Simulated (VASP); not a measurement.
## B: relaxation of cell and atoms with PBE

The system is B.

```xyz
6
Lattice="2.9752 0.0000 0.0000 -1.4876 2.5766 0.0000 0.0000 0.0000 5.3778" Properties=species:S:1:pos:R:3 pbc="T T T"
B     0.0000    1.7178    0.5032
B     1.4876    0.8589    3.1921
B     0.0000    1.7178    2.1857
B     1.4876    0.8589    4.8746
B     0.0000    0.0000    2.6889
B     0.0000    0.0000    0.0000
```

This isn't the form of B at room conditions, which is rhombohedral.

```json
{
  "Program": "VASP 6.6.1",
  "Task": "relaxation of cell and atoms",
  "Functional": "PBE",
  "Potentials or basis": "VASP PAW PBE potentials, release 64 (B)",
  "Cutoff": "500 eV",
  "k mesh": "12 × 12 × 8",
  "Occupations": "gaussian, width 0.1 eV",
  "Spin": "no spin polarisation",
  "Dipole correction": "no",
  "Further INCAR settings": "ALGO = Normal; EDIFF = 1e-07; IBRION = 2; EDIFFG = -0.01; NSW = 100; ISIF = 3"
}
```

| Item | Value |
| --- | --- |
| Relaxed volume | 6.89 Å³/atom |
| Relaxed cell | a = 2.959 Å, b = 2.959 Å, c = 5.453 Å, α = 90.00°, β = 90.00°, γ = 120.00° |
| Space group after relaxing (to 0.1 Å) | P6_3/mmc (No. 194) |
| Energy gained by relaxing | 1.4 meV/atom |
| Ionic steps | 7 |
| Pressure after relaxing | -0.1 GPa |
| Band gap on the k mesh | zero (bands 9 and 10 overlap by 2.74 eV) |

Stress tensor (GPa, compression positive):
```
-0.12  0.00  0.00
 0.00 -0.12  0.00
 0.00  0.00  0.03
```

The path:
```tsv
step	energy change (eV)	largest force (eV/Å)	pressure (GPa)	volume (Å³)
1	0.0000	0.0572	-0.23	41.23
2	-0.0055	0.0641	0.45	41.17
3	-0.0072	0.0668	1.07	41.11
4	-0.0081	0.0600	-0.33	41.41
5	-0.0084	0.0210	0.09	41.32
6	-0.0084	0.0229	-0.22	41.37
7	-0.0084	0.0018	-0.07	41.35
```

Final structure:
```cif
data_structure
_symmetry_space_group_name_H-M 'P 1'
_symmetry_Int_Tables_number 1
_cell_length_a 2.9590
_cell_length_b 2.9590
_cell_length_c 5.4527
_cell_angle_alpha 90.000
_cell_angle_beta 90.000
_cell_angle_gamma 120.000
_cell_volume 41.35
loop_
_atom_site_label
_atom_site_type_symbol
_atom_site_fract_x
_atom_site_fract_y
_atom_site_fract_z
_atom_site_occupancy
B1 B 0.33333 0.66667 0.09508 1
B2 B 0.66667 0.33333 0.59508 1
B3 B 0.33333 0.66667 0.40492 1
B4 B 0.66667 0.33333 0.90492 1
B5 B 0.00000 0.00000 0.50000 1
B6 B 0.00000 0.00000 0.00000 1
```

Levels at points of the mesh, in eV from the Fermi level:
```
           k point  band 6  band 7  band 8  band 9  band 10  band 11  band 12  band 13
(0.00, 0.00, 0.00)   -2.23   -1.26   -1.26   -0.69    -0.69     0.00     1.21     1.21
(0.50, 0.00, 0.00)   -6.72   -6.68   -4.92   -0.66     0.97     1.91     2.97     3.04
(0.00, 0.00, 0.50)   -1.78   -1.78   -1.78    0.11     0.11     0.11     0.11     3.94
(0.50, 0.00, 0.50)   -5.94   -4.99   -4.99   -1.50    -1.50     2.03     2.03     5.79
```

Wall time 3.7 min on 1 thread of Intel Xeon 8259CL, with other jobs on the host, peak memory 0.18 GiB.
